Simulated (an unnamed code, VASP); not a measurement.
**Two plane-wave programs on Sc3Al**

```
CELL_PARAMETERS angstrom
4.37479 0.00000 0.00000
0.00000 4.37479 0.00000
0.00000 0.00000 4.37479
ATOMIC_POSITIONS crystal
Sc 0.50000 0.00000 0.50000
Sc 0.00000 0.47714 0.50000
Sc 0.50000 0.52286 0.00000
Al 0.00000 0.00000 0.00000
```

Change from the starting cell: mode 4 (189.8 1/cm) frozen in, largest displacement -0.100 Å.

Alike in both runs: task single point; functional PBEsol; k mesh 12 × 12 × 12; occupations gaussian, width 0.15 eV; no spin polarisation.

|  | VASP | unnamed code |
| --- | --- | --- |
| version | VASP 6.6.1 | unnamed code |
| potentials or method | VASP PAW PBE potentials, release 64 (Sc_sv, Al) | scalar-relativistic, plane waves, PAW |
| plane-wave cutoff (eV) | 520 | 420 |
| valence electrons in the cell | 36 | 36 |

|  | VASP | unnamed code | unnamed code less VASP |
| --- | --- | --- | --- |
| gap on the k mesh at the Fermi level (eV) | none | none | - |
| pressure (GPa) | 0.2 | 0.2 | -0.08 |
| rms of the force components (eV/Å) | 0.244 | 0.244 | -0.0005 |

VASP's potentials were made for PBE, not for PBEsol. Atom by atom the forces differ by 0.000 eV/Å (rms over components). A gap of «none» marks a metal or a gap that the smearing closes.

How long it took:

|  | VASP | unnamed code |
| --- | --- | --- |
| wall time | not given | 14 s |
| run on | 1 core | 2 threads |
| processor | Intel Xeon Platinum 8375C (Ice Lake) | Arm Neoverse V2 |
| launch command | `mpirun -np 1 vasp_std > vasp.out` | `dft run input.yaml --threads 2 --pin off --max-ram 5120MiB --backend cpu --events-out ev --progress --plain --runs-dir out` |

Each time is that of a single run on a shared host, so it is rough. A time includes anything else that the run computed. The unnamed code was a development build. These times show the scale of the cost.
